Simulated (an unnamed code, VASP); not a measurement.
## Two plane-wave programs on Co

```
Co
1.0
     4.51027    0.00000    0.00000
     0.00000    4.51027    0.00000
     0.00000    0.00000    4.51027
Co
8
Direct
  0.00000 0.00000 0.00000
  0.50000 0.50000 0.50000
  0.25000 0.00000 0.50000
  0.75000 0.00000 0.50000
  0.50000 0.25000 0.00000
  0.50000 0.75000 0.00000
  0.00000 0.50000 0.25000
  0.00000 0.50000 0.75000
```

Alike in both runs: task single point; functional RPBE; k mesh 8 × 8 × 8; occupations fermi-dirac, width 0.05 eV; collinear spin.

|  | VASP | unnamed code |
| --- | --- | --- |
| version | VASP 6.6.1 | unnamed code |
| potentials or method | VASP PAW PBE potentials, release 64 (Co) | plane waves (420 eV) with PAW, scalar-relativistic |
| plane-wave cutoff (eV) | 520 | 420 |
| valence electrons in the cell | 72 | 136 |

```tsv
	VASP	unnamed code	unnamed code less VASP
net moment per atom (μB)	1.70	1.71	+0.009
size of the moment on the site where the two differ most (μB)	1.69	1.75	+0.061
```

VASP's potentials were made for PBE, not for RPBE. Site moments also hang on the region over which each program counts them. VASP's potentials hold 72 valence electrons a cell and the unnamed code's 136, so a difference there can come from the potentials and not from the codes.

How long it took:

- unnamed code: 15 s of wall time on 4 threads of an Arm Neoverse V2, started by `dft run input.yaml --threads 4 --pin off --max-ram 8192MiB --backend cpu --events-out ev --progress --plain --runs-dir out`.

Each time is that of a single run on a shared host, so it is rough. A run may also have computed things that aren't shown. The unnamed code was a development build.
